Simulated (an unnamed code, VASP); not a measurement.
Two plane-wave programs on Al4Ni3Pd

```
Al Ni Pd
1.0
     4.14396    0.00000    0.00000
     0.00000    4.14396    0.00000
     0.00000    0.00000    5.94591
Al Ni Pd
4 3 1
Cartesian
  2.0720 0.0000 4.3952
  2.0720 0.0000 1.5507
  0.0000 2.0720 4.3952
  0.0000 2.0720 1.5507
  0.0000 0.0000 2.9730
  0.0000 0.0000 0.0000
  2.0720 2.0720 2.9730
  2.0720 2.0720 0.0000
```

Alike in both runs: functional PBE; k mesh 10 × 10 × 6; occupations gaussian, width 0.1 eV; no spin polarisation.

The unnamed code relaxed the structure, and its values are those at the end. VASP's run is a single point on that final structure, the one shown.

|  | VASP | unnamed code |
| --- | --- | --- |
| version | VASP 6.6.1 | unnamed code |
| potentials or method | VASP PAW PBE potentials, release 64 (Al, Ni, Pd) | scalar-relativistic, plane waves, PAW |
| plane-wave cutoff (eV) | 520 | 420 |
| valence electrons in the cell | 52 | 84 |

|  | VASP | unnamed code | unnamed code less VASP |
| --- | --- | --- | --- |
| gap on the k mesh at the Fermi level (eV) | none | none | - |
| pressure (GPa) | 0.0 | 0.0 | -0.05 |

A gap of «none» marks a metal or a gap that the smearing closes. With one functional, cell and mesh, what is left measures potentials, basis and numerics. VASP's potentials hold 52 valence electrons a cell and the unnamed code's 84, so a difference there can come from the potentials and not from the codes.

Run times:

- unnamed code: 15 s of wall time on 4 threads of an Intel Xeon Platinum 8259CL (Skylake/Cascade Lake), started by `dft run input.yaml --threads 4 --pin off --max-ram 8192MiB --backend cpu --events-out ev --progress --plain --runs-dir out`.

Each run was timed once on a shared host, so it is rough. The unnamed code's time covers its whole relaxation, of 2 steps. The unnamed code was a development build.
